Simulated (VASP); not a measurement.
Be3TeSe2: single point with PBE

The system is Be3TeSe2.

```xyz
6
Lattice="4.2517 0.0000 0.0000 -2.1259 3.6821 0.0000 0.0000 0.0000 9.5021" Properties=species:S:1:pos:R:3 pbc="T T T"
Be    2.1259    0.0000    0.0000
Be   -1.0629    1.8410    0.0000
Be    1.0629    1.8410    0.0000
Te    0.0000    0.0000    4.7511
Se    0.0000    2.4547    7.7947
Se    2.1259    1.2274    1.7074
```

The cell was generated, and may not be a known phase.

| Property | Result |
| --- | --- |
| Program | VASP 6.6.1 |
| Task | single point |
| Functional | PBE |
| Potentials or basis | VASP PAW PBE potentials, release 64 (Be, Te, Se) |
| Cutoff | 600 eV |
| k mesh | 3 × 3 × 2 |
| Occupations | gaussian, width 0.15 eV |
| Spin | no spin polarisation |
| Dipole correction | no |
| Further INCAR settings | ALGO = Normal; EDIFF = 1e-06; NBANDS = 21 |

```json
{"Pressure": "0.2 GPa", "Largest force": "0.062 eV/Å", "Band gap on the k mesh": "zero (bands 12 and 13 overlap by 0.51 eV)"}
```

Forces in eV/Å, atoms in the order of the input:
```
Be   0.000  0.000  0.000
Be   0.000  0.000  0.000
Be   0.000  0.000  0.000
Te   0.000  0.000  0.000
Se   0.000  0.000 -0.062
Se   0.000  0.000  0.062
```

Stress tensor (GPa, compression positive):
```
0.24 0.00 0.00
0.00 0.24 0.00
0.00 0.00 0.04
```

Levels at points of the mesh, in eV from the Fermi level:
```
           k point  band 9  band 10  band 11  band 12  band 13  band 14  band 15  band 16
(0.00, 0.00, 0.00)   -2.31    -1.54    -0.27     0.59     0.59     1.13     1.42     1.42
(0.00, 0.00, 0.50)   -2.32    -1.19    -1.11     0.59     0.59     1.42     1.42     1.89
```

Wall time 46 s on 1 thread of Intel Xeon 8481C, on a shared host, peak memory 0.31 GiB.

Caveat: the k points lie up to 0.57 Å⁻¹ apart, too coarse for converged energies and pressures of a metal; semilocal functionals underestimate gaps, and a narrow one can read as zero; spin-orbit coupling is left out, which moves the levels of the heavy elements; this functional lacks dispersion, which binds layers or chains, so the pressure and a relaxed spacing across them are unreliable.
